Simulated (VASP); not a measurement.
Input of a VASP 6.6.1 run:

File INCAR:

```
SYSTEM = WSe2
  PREC = Accurate
  ENCUT = 520
  EDIFF = 1E-6
  ISMEAR = 0
  SIGMA = 0.02
  LREAL = .False.
  LASPH = .True.
  NELM = 60
  ALGO = Normal
  ISIF = 2
  LWAVE = .False.
  LCHARG = .False.
  LDIPOL = .True.
  IDIPOL = 3
  DIPOL = 0.5 0.5 0.294
  GGA = PE
  NBANDS = 20
```

File KPOINTS:

```
regular mesh
0
Gamma
  12 12 1
  0 0 0
```

Contents of POSCAR:

```
WSe2
1.0
    3.3201954196      0.0000000000      0.0000000000
   -1.6600977098      2.8753735789      0.0000000000
    0.0000000000      0.0000000000     30.5920782400
W Se
1 2
Direct
    0.3333333333      0.6666666667      0.2941938083
    0.6666666667      0.3333333333      0.3490646552
    0.6666666667      0.3333333333      0.2393229613
```

Potentials or basis: VASP PAW PBE potentials, release 64 (W_sv, Se).

The run is started by

```sh
$ cat potpaw_PBE.64/W_sv/POTCAR potpaw_PBE.64/Se/POTCAR > POTCAR
$ mpirun -np 1 vasp_std > vasp.out
```

(1) What does it give for the band gap on the k mesh?

(2) What does it give for the largest force?

Answers

(1) 1.55 eV, direct.

(2) 0.038 eV/Å.

Caveat: spin-orbit coupling is left out, which moves the levels of the heavy elements.

The PBE single point behind this (3 atoms in its input) took 2.7 min of wall time on one MPI rank of Intel Xeon Platinum 8488C (Sapphire Rapids). The host was shared with other jobs.
